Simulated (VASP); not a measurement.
# Au (Fm-3m) in VASP: further runs

Runs on Au. Level: revPBE+D4. Tasks: single point, relaxation of cell and atoms.

Program: VASP 6.6.1. These are calculated values, not measurements. Logs are shortened: lines on timing, memory, paths and dates and some standing lists are left out, and cuts for length are marked.

### Step 1. The cell of the first run

It takes space group Fm-3m (No. 225, cubic). Conventional cell: a = 4.039 Å, b = 4.039 Å, c = 4.039 Å, α = 90.00°, β = 90.00°, γ = 90.00°. Au (site symmetry m-3m) has 12 Au at 2.86 Å within 3.8 Å.

### Step 2. Single point, revPBE+D4

INCAR reads:

```
PREC = Accurate
ENCUT = 500
EDIFF = 1E-6
ISMEAR = 0
SIGMA = 0.1
LREAL = F
LASPH = T
NELM = 120
ALGO = Normal
ISIF = 2
LWAVE = F
LCHARG = F
GGA = RE
IVDW = 13
NBANDS = 12
GGA_COMPAT = F
```

KPOINTS reads:

```
regular mesh
0
Gamma
  18 18 18
```

POSCAR reads:

```
Au
1.0
    0.0000000000      2.0197023486      2.0197023486
    2.0197023486      0.0000000000      2.0197023486
    2.0197023486      2.0197023486      0.0000000000
Au
1
Direct
    0.0000000000      0.0000000000      0.0000000000
```

Potentials or basis: VASP PAW PBE potentials, release 64 (Au).

The run is started by

```
$ cat potpaw_PBE.64/Au/POTCAR > POTCAR
$ mpirun -np 1 vasp_std > vasp.out
```

OUTCAR:

```text
PREC = Accurate
   ENCUT = 500
   EDIFF = 1E-6
   ISMEAR = 0
   LREAL = F
   LASPH = T
   NELM = 120
   ISIF = 2
   GGA = RE
   IVDW = 13

 ion  position               nearest neighbor table
   1  0.000  0.000  0.000-

  LATTYP: Found a face centered cubic cell.
 ALAT       =     4.0394046972

  Lattice vectors:

 A1 = (   0.0000000000,   2.0197023486,   2.0197023486)
 A2 = (   2.0197023486,   0.0000000000,   2.0197023486)
 A3 = (   2.0197023486,   2.0197023486,   0.0000000000)

Analysis of symmetry for initial positions (statically):
=====================================================================
 Subroutine PRICEL returns:
 Original cell was already a primitive cell.

 Routine SETGRP: Setting up the symmetry group for a
 face centered cubic supercell.

 Subroutine GETGRP returns: Found 48 space group operations
 (whereof 48 operations were pure point group operations)
 out of a pool of 48 trial point group operations.

The static configuration has the point symmetry O_h .

Analysis of symmetry for dynamics (positions and initial velocities):
=====================================================================
 Subroutine PRICEL returns:
 Original cell was already a primitive cell.

 Routine SETGRP: Setting up the symmetry group for a
 face centered cubic supercell.

 Subroutine GETGRP returns: Found 48 space group operations
 (whereof 48 operations were pure point group operations)
 out of a pool of 48 trial point group operations.

The dynamic configuration has the point symmetry O_h .

 Subroutine INISYM returns: Found 48 space group operations
 (whereof 48 operations are pure point group operations),
 and found     1 'primitive' translations

----------------------------------------------------------------------------------------

                                     Primitive cell

  volume of cell :      16.4775

  direct lattice vectors                    reciprocal lattice vectors
     0.000000000  2.019702349  2.019702349    -0.247561231  0.247561231  0.247561231
     2.019702349  0.000000000  2.019702349     0.247561231 -0.247561231  0.247561231
     2.019702349  2.019702349  0.000000000     0.247561231  0.247561231 -0.247561231

  length of vectors
     2.856290453  2.856290453  2.856290453     0.428788630  0.428788630  0.428788630

  position of ions in fractional coordinates (direct lattice)
     0.000000000  0.000000000  0.000000000

  ion indices of the primitive-cell ions
   primitive index   ion index
                 1           1

----------------------------------------------------------------------------------------

 KPOINTS: regular mesh

[... 80 lines left out ...]
   EMIN   =  10.00;   EMAX   =-10.00  energy-range for DOS
   EFERMI =   0.00;   METHOD = LEGACY
   ISMEAR =     0;   SIGMA  =   0.10  broadening in eV -4-tet -1-fermi 0-gaus
   EFERMI_NEDOS =   21; number of points for ismear=-14 and -15
   IALGO  =     38    algorithm
   IMIX   =      4    mixing-type and parameters
     AMIX     =   0.40;   BMIX     =  1.00
     AMIX_MAG =   1.60;   BMIX_MAG =  1.00
  volume/ion in A,a.u.               =      16.48       111.20
  Fermi-wavevector in a.u.,A,eV,Ry     =   1.430787  2.703796 27.853191  2.047152
  Thomas-Fermi vector in A             =   2.550594
   LORBIT       =      0    0 simple, 1 ext, 2 COOP (PROOUT), +10 PAW based schemes
   GGA     = RE    functional components
   LHFCALC =     F    Hartree Fock is set to
   AEXX    =    0.0000 exact exchange contribution
   IVDW    =    13    specifies the selected vdW correction
   LEPSILON=     F    determine dielectric tensor
   LRPA    =     F    only Hartree local field effects (RPA)
 non-spin polarized calculation
 Gauss-broadening in eV      SIGMA  =   0.10
  energy-cutoff  :      500.00
  volume of cell :       16.48
 maximum number of plane-waves:       444
 NGX is ok and might be reduce to    24

 number of electron      10.9999999 magnetization

 Free energy of the ion-electron system (eV)
  ---------------------------------------------------
  ext. energy  EPLUGINS =         0.00000000
  ---------------------------------------------------
  free energy    TOTEN  =        -2.64345076 eV

  energy without entropy =       -2.64203139  energy(sigma->0) =       -2.64274108

 E-fermi :  10.1224     XC(G=0): -12.8616

 val. band max:       10.1110185829   @ k =   0.5000   0.1667   0.0556
 cond. band min:      10.1351594183   @ k =   0.5000   0.2778   0.1111
 fundamental gap:      0.0241408354
 Fermi energy:        10.1223612188

 k-point     1 :       0.0000    0.0000    0.0000
  band No.  band energies     occupation
      1      -0.0730      2.00000
      2       5.2403      2.00000
      3       5.2403      2.00000
      4       5.2403      2.00000
      5       6.8419      2.00000
      6       6.8419      2.00000
      7      24.5772      0.00000
      8      28.7920      0.00000
      9      28.7920      0.00000
     10      28.7920      0.00000
     11      33.7891      0.00000
     12      38.8294      0.00000
[... 331 lines left out ...]
 k-point    24 :      -0.2222    0.0556    0.0000
  band No.  band energies     occupation
      1       1.7695      2.00000
      2       4.9549      2.00000
      3       5.5590      2.00000
      4       5.5993      2.00000
      5       6.7378      2.00000
      6       7.2495      2.00000
      7      21.9468      0.00000
      8      25.7840      0.00000
      9      29.0334      0.00000
     10      31.1629      0.00000
     11      31.9520      0.00000
     12      33.3411      0.00000

 [... further k-points ...]

------------------------ aborting loop because EDIFF is reached ----------------------------------------

  DFT-D4 for vdW energy calculation

  Edisp (eV):   -1.15566

  FORCE on cell =-STRESS in cart. coord.  units (eV):
  Direction    XX          YY          ZZ          XY          YZ          ZX
  --------------------------------------------------------------------------------------
  -------------------------------------------------------------------------------------
  Total       0.78644     0.78644     0.78644     0.00000     0.00000    -0.00000
  in kB      76.46904    76.46904    76.46904     0.00000     0.00000    -0.00000
  external pressure =       76.47 kB  Pullay stress =        0.00 kB

 VOLUME and BASIS-vectors are now :
 -----------------------------------------------------------------------------
  energy-cutoff  :      500.00
  volume of cell :       16.48
      direct lattice vectors                 reciprocal lattice vectors
     0.000000000  2.019702349  2.019702349    -0.247561231  0.247561231  0.247561231
     2.019702349  0.000000000  2.019702349     0.247561231 -0.247561231  0.247561231
     2.019702349  2.019702349  0.000000000     0.247561231  0.247561231 -0.247561231

 POSITION                                       TOTAL-FORCE (eV/Angst)
 -----------------------------------------------------------------------------------
      0.00000      0.00000      0.00000         0.000000      0.000000     -0.000000
 -----------------------------------------------------------------------------------
    total drift:                               -0.000000     -0.000000     -0.000000

  FREE ENERGIE OF THE ION-ELECTRON SYSTEM (eV)
  ---------------------------------------------------
  free  energy   TOTEN  =        -3.7991110549 eV

  energy  without entropy=       -3.7976916870  energy(sigma->0) =       -3.79840137
```

OSZICAR:

```text
N       E                     dE             d eps       ncg     rms          rms(c)
DAV:   1     0.484323765044E+02    0.48432E+02   -0.54837E+03  4904   0.795E+02
DAV:   2    -0.223086964521E+01   -0.50663E+02   -0.47533E+02  5520   0.184E+02
DAV:   3    -0.287493799512E+01   -0.64407E+00   -0.64324E+00  5664   0.201E+01
DAV:   4    -0.287709766939E+01   -0.21597E-02   -0.21596E-02  5644   0.134E+00
DAV:   5    -0.287711299355E+01   -0.15324E-04   -0.15323E-04  5740   0.107E-01    0.104E+01
DAV:   6    -0.266529627939E+01    0.21182E+00   -0.52250E-01  5120   0.600E+00    0.656E+00
DAV:   7    -0.264552388084E+01    0.19772E-01   -0.73956E-02  5524   0.227E+00    0.277E+00
DAV:   8    -0.264345703825E+01    0.20668E-02   -0.27657E-03  5132   0.437E-01    0.253E-01
DAV:   9    -0.264344390469E+01    0.13134E-04   -0.13445E-05  5772   0.329E-02    0.190E-02
DAV:  10    -0.264345078314E+01   -0.68785E-05   -0.34206E-06  5504   0.181E-02    0.808E-04
DAV:  11    -0.264345076275E+01    0.20394E-07   -0.59868E-08  3028   0.188E-03
   1 F= -.37991111E+01 E0= -.37984014E+01  d E =-.141937E-02
```

Wall time 37 s (1 thread of AMD EPYC 7R13 (Zen 3), shared host); peak memory 0.14 GiB.

Results:

```
Free energy                : -3.7991 eV
Pressure                   : 7.6 GPa
Band gap on the k mesh     : zero (an odd number of electrons rules out a gap without spin polarisation)
Dispersion energy per atom : -1.156 eV
```

Caveat: the cell stands under pressure; the dispersion term is far too large for a dense solid, which distorts pressure and volume; the PAW data sets were made with another functional, which shifts forces and pressure a little; spin-orbit coupling is left out, which moves the levels of the heavy elements.

### Step 3. Relaxation of cell and atoms, revPBE+D4, target pressure 8 GPa, at which the enthalpy is minimised

This run uses another cell than the first one, of 16.32 Å³/atom.

INCAR reads:

```
ALGO = Normal
EDIFF = 1E-7
EDIFFG = -0.008
ENCUT = 500
GGA = RE
GGA_COMPAT = False
IBRION = 2
ISIF = 3
ISMEAR = 0
IVDW = 13
LASPH = True
LCHARG = False
LREAL = False
LWAVE = False
NELM = 120
NELMIN = 4
NSW = 70
PREC = Accurate
PSTRESS = 80.0
SIGMA = 0.1
```

KPOINTS reads:

```
k-points
0
Gamma
  18 18 18
```

POSCAR reads:

```
Au
1.0
    0.0000000000      2.0132921315      2.0132921315
    2.0132921315      0.0000000000      2.0132921315
    2.0132921315      2.0132921315      0.0000000000
Au
1
Direct
    0.0000000000      0.0000000000      0.0000000000
```

Potentials or basis: VASP PAW PBE potentials, release 64 (Au).

The run is started by

```
$ cat potpaw_PBE.64/Au/POTCAR > POTCAR
$ mpirun -np 1 vasp_std > vasp.out
```

OUTCAR:

```text
EDIFF = 1E-7
   EDIFFG = -0.008
   ENCUT = 500
   GGA = RE
   IBRION = 2
   ISIF = 3
   ISMEAR = 0
   IVDW = 13
   LASPH = True
   LREAL = False
   NELM = 120
   NELMIN = 4
   NSW = 70
   PREC = Accurate
   PSTRESS = 80.0

 ion  position               nearest neighbor table
   1  0.000  0.000  0.000-

  LATTYP: Found a face centered cubic cell.
 ALAT       =     4.0265842630

  Lattice vectors:

 A1 = (   0.0000000000,   2.0132921315,   2.0132921315)
 A2 = (   2.0132921315,   0.0000000000,   2.0132921315)
 A3 = (   2.0132921315,   2.0132921315,   0.0000000000)

Analysis of symmetry for initial positions (statically):
=====================================================================
 Subroutine PRICEL returns:
 Original cell was already a primitive cell.
[... 214 lines left out ...]

 val. band max:        9.8520267627   @ k =   0.5000   0.1667   0.0556
 cond. band min:       9.8634155284   @ k =   0.5000   0.2778   0.1111
 fundamental gap:      0.0113887658
 Fermi energy:         9.8570065424

 k-point     1 :       0.0000    0.0000    0.0000
  band No.  band energies     occupation
      1      -0.1672      2.00000
      2       5.0666      2.00000
      3       5.0666      2.00000
      4       5.0666      2.00000
      5       6.6262      2.00000
      6       6.6262      2.00000
      7      24.3450      0.00000
      8      28.4731      0.00000
      9      28.4731      0.00000
[... 316 lines left out ...]
--------------------------------------- Ionic step        3  -------------------------------------------

 number of electron      10.9999999 magnetization

 Free energy of the ion-electron system (eV)
  ---------------------------------------------------
  ext. energy  EPLUGINS =         0.00000000
  ---------------------------------------------------
  free energy    TOTEN  =        -2.64019836 eV

  energy without entropy =       -2.63877575  energy(sigma->0) =       -2.63948706

 E-fermi :  10.1513     XC(G=0): -12.8716

 val. band max:       10.1392484896   @ k =   0.5000   0.1667   0.0556
 cond. band min:      10.1647891978   @ k =   0.5000   0.2778   0.1111
 fundamental gap:      0.0255407082
 Fermi energy:        10.1512538803

 k-point     1 :       0.0000    0.0000    0.0000
  band No.  band energies     occupation
      1      -0.0627      2.00000
      2       5.2592      2.00000
      3       5.2592      2.00000
      4       5.2592      2.00000
      5       6.8654      2.00000
      6       6.8654      2.00000
      7      24.6024      0.00000
      8      28.8265      0.00000
      9      28.8265      0.00000
[... 312 lines left out ...]
  energy  without entropy=       -3.7962409401  energy(sigma->0) =       -3.79695224

  enthalpy is  TOTEN    =        -2.9762418470 eV   P V=        0.8214217023

 reached required accuracy - stopping structural energy minimisation
```

OSZICAR:

```text
N       E                     dE             d eps       ncg     rms          rms(c)
DAV:   1     0.437716034691E+02    0.43772E+02   -0.57941E+03  3822   0.106E+03
DAV:   2    -0.250301981565E+01   -0.46275E+02   -0.43730E+02  3612   0.202E+02
DAV:   3    -0.285732425711E+01   -0.35430E+00   -0.35404E+00  4168   0.189E+01
DAV:   4    -0.285821101386E+01   -0.88676E-03   -0.88674E-03  4017   0.986E-01
[... 20 lines left out ...]
DAV:   3    -0.264016749375E+01    0.16418E-02   -0.76998E-03  3630   0.819E-01    0.323E-01
DAV:   4    -0.264019984450E+01   -0.32351E-04   -0.28727E-04  3720   0.156E-01    0.292E-02
DAV:   5    -0.264019694397E+01    0.29005E-05   -0.49404E-06  3646   0.248E-02    0.291E-03
DAV:   6    -0.264019832084E+01   -0.13769E-05   -0.33663E-07  3933   0.580E-03    0.457E-04
DAV:   7    -0.264019836226E+01   -0.41422E-07   -0.60721E-09  1830   0.831E-04
   3 F= -.29762418E+01 E0= -.29755305E+01  d E =-.696427E-03
```

CONTCAR:

```text
Au
   1.00000000000000
     0.0000000000000000    2.0186092432167615    2.0186092432167615
     2.0186092432167615    0.0000000000000000    2.0186092432167615
     2.0186092432167615    2.0186092432167615    0.0000000000000000
  Au
     1
Direct
     0.0000000000000000    0.0000000000000000    0.0000000000000000

  0.00000000E+00  0.00000000E+00  0.00000000E+00
```

It took 68 s on 1 thread of AMD EPYC 7R13 (Zen 3), shared host; peak memory 0.14 GiB.

What came out:

| Quantity | Value |
| --- | --- |
| Free energy | -3.7977 eV |
| Relaxed volume | 16.45 Å³/atom |
| Relaxed cell | a = 2.855 Å, b = 2.855 Å, c = 2.855 Å, α = 60.00°, β = 60.00°, γ = 60.00° |
| Space group after relaxing (to 0.1 Å) | Fm-3m (No. 225) |
| Energy change on relaxing (the run minimises the enthalpy) | -7.2 meV/atom |
| Ionic steps | 3 |
| Pressure after relaxing | 8.0 GPa |
| Band gap on the k mesh | zero (an odd number of electrons rules out a gap without spin polarisation) |
| Dispersion energy per atom | -1.157 eV |

Step by step:
```tsv
step	energy change (eV)	largest force (eV/Å)	pressure (GPa)	volume (Å³)
1	0.0000	0.0000	9.67	16.32
2	-0.0180	0.0000	4.67	16.73
3	-0.0072	0.0000	7.99	16.45
```

Final structure:
```yaml
crystal:
  lattice:
    - [0.00000, 2.01861, 2.01861]
    - [2.01861, 0.00000, 2.01861]
    - [2.01861, 2.01861, 0.00000]
  atoms:
    - { symbol: Au, position: [0.00000, 0.00000, 0.00000] }
```

Levels at points of the mesh, in eV from the Fermi level:
```tsv
k point	band 2	band 3	band 4	band 5	band 6	band 7	band 8	band 9
(0.00, 0.00, 0.00)	-4.89	-4.89	-4.89	-3.29	-3.29	14.45	18.68	18.68
(0.50, 0.00, 0.00)	-4.94	-4.94	-2.01	-2.01	-1.11	3.28	13.91	17.42
(0.50, 0.50, 0.00)	-7.07	-2.06	-1.67	-1.67	0.94	6.09	10.13	10.13
```

Caveat: the cell is relaxed towards a set pressure, so the run minimises the enthalpy, not the energy; the dispersion term is far too large for a dense solid, which distorts pressure and volume; the PAW data sets were made with another functional, which shifts forces and pressure a little; spin-orbit coupling is left out, which moves the levels of the heavy elements.

The gap in the log of VASP goes by the Fermi energy; the results here count the filled bands.